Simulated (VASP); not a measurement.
A run of VASP 6.6.1:

INCAR

```
SYSTEM = Pt
  PREC = Accurate
  ENCUT = 520
  EDIFF = 1E-6
  ISMEAR = 0
  SIGMA = 0.15
  LREAL = .FALSE.
  LASPH = .TRUE.
  NELM = 100
  ALGO = Fast
  ISIF = 2
  LWAVE = .FALSE.
  LCHARG = .TRUE.
  GGA = CA
  LELF = .TRUE.
  LVHAR = .TRUE.
  NBANDS = 28
```

File KPOINTS:

```
Automatic mesh
0
G
  18 18 6
  0 0 0
```

Contents of POSCAR:

```
Pt
1.0
    2.7082945870      0.0000000000      0.0000000000
   -1.3541472935      2.3454519133      0.0000000000
    0.0000000000      0.0000000000      9.3530207388
Pt
4
Direct
    0.6544941803      0.3665891846      0.3750000000
    0.6544941803      0.3665891846      0.8750000000
    0.3455058197      0.6334108154      0.1250000000
    0.3455058197      0.6334108154      0.6250000000
```

Potentials or basis: VASP PAW LDA potentials, release 64 (Pt).

Launch:

```bash
$ cat potpaw_LDA.64/Pt/POTCAR > POTCAR
$ mpirun -np 1 vasp_std > vasp.out
```

Hardware: 1 thread of Intel Xeon 8259CL (shared host).

**Question.** How long does it take, and how much memory?

**Answer.** It took 27 min on 1 thread of Intel Xeon 8259CL, with other jobs on the host, peak memory 0.79 GiB. Counts: scf iterations 15, k points 656.
